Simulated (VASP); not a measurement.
Input of a VASP 6.6.1 run:

INCAR

```
  PREC = Accurate
  ENCUT = 400
  EDIFF = 1E-6
  ISMEAR = 1
  SIGMA = 0.5
  LREAL = F
  LASPH = T
  NELM = 120
  ALGO = Normal
  ISIF = 2
  LWAVE = F
  LCHARG = F
  LDIPOL = T
  IDIPOL = 3
  DIPOL = 0.5 0.5 0.295
  GGA = PS
  NBANDS = 20
  GGA_COMPAT = F
  NELMDL = -8
```

KPOINTS

```
regular mesh
0
Gamma
  6 6 1
```

Contents of POSCAR:

```
WSeS
1.0
    3.2628297587      0.0000000000      0.0000000000
   -1.6314148794      2.8256934593      0.0000000000
    0.0000000000      0.0000000000     30.5333788144
W S Se
1 1 1
Direct
    0.0000000000      0.0000000000      0.2971836955
    0.3333333333      0.6666666667      0.3465573520
    0.6666666667      0.3333333333      0.2405371113
```

Potentials or basis: VASP PAW PBE potentials, release 64 (W_sv, S, Se).

The run is started by

```bash
$ cat potpaw_PBE.64/W_sv/POTCAR potpaw_PBE.64/S/POTCAR potpaw_PBE.64/Se/POTCAR > POTCAR
$ mpirun -np 1 vasp_std > vasp.out
```

Q: Estimate the largest force.

A: 0.062 eV/Å.

Q: Predict the band gap on the k mesh.

A: Zero (bands 13 and 14 overlap by 0.60 eV).

Forces on the atoms (eV/Å):
```
W    0.000  0.000 -0.062
S    0.000  0.000  0.029
Se   0.000  0.000  0.033
```

Caveat: the k points lie up to 0.37 Å⁻¹ apart, too coarse for converged energies and pressures of a metal; the PAW data sets were made with another functional, which shifts forces and pressure a little; spin-orbit coupling is left out, which moves the levels of the heavy elements.

The PBEsol single point behind this (3 atoms in its input) took 1.7 min (wall time) on one MPI rank of Intel Xeon (Emerald Rapids). The host was shared with other jobs, which can slow a run.
